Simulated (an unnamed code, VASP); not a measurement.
**P: VASP beside the unnamed code**

```xyz
8
Lattice="4.8625 0.0000 0.0000 -2.4312 4.2110 0.0000 0.0000 0.0000 6.4499" Properties=species:S:1:pos:R:3 pbc="T T T"
P     3.0311    3.0077    4.8374
P     0.7422    1.1211    4.8374
P     3.5204    0.0822    4.8374
P     1.8314    3.0077    1.6125
P     1.3420    0.0822    1.6125
P     4.1203    1.1211    1.6125
P     0.0000    2.8074    3.2250
P     0.0000    2.8074    0.0000
```

Alike in both runs: functional PBE; k mesh 12 × 12 × 6; occupations gaussian, width 0.1 eV; no spin polarisation.

The unnamed code relaxed the structure, and its values are those at the end. VASP's run is a single point on that final structure, the one shown.

```csv
,VASP,unnamed code
version,VASP 6.6.1,unnamed code
potentials or method,"VASP PAW PBE potentials, release 64 (P)","scalar-relativistic, plane waves, PAW"
plane-wave cutoff (eV),520,420
valence electrons in the cell,40,40
```

```tsv
	VASP	unnamed code	unnamed code less VASP
gap on the k mesh at the Fermi level (eV)	none	none	-
pressure (GPa)	-0.2	0.0	+0.24
rms of the force components (eV/Å)	0.021	0.001	-0.0198
```

A gap of «none» marks a metal or a gap that the smearing closes. With one functional, cell and mesh, what is left measures potentials, basis and numerics.

Run times:

- unnamed code: 6.4 min of wall time on 1 thread of an Intel Xeon at 2.5 GHz (Skylake/Cascade Lake), started by `dft run input.yaml --threads 1 --pin off --max-ram 2560MiB --backend cpu --events-out ev --progress --plain --runs-dir out`.

Each run was timed once on a shared host, so it is rough. The unnamed code's time covers its whole relaxation, of 6 steps. The unnamed code was a development build. These times show the scale of the cost.
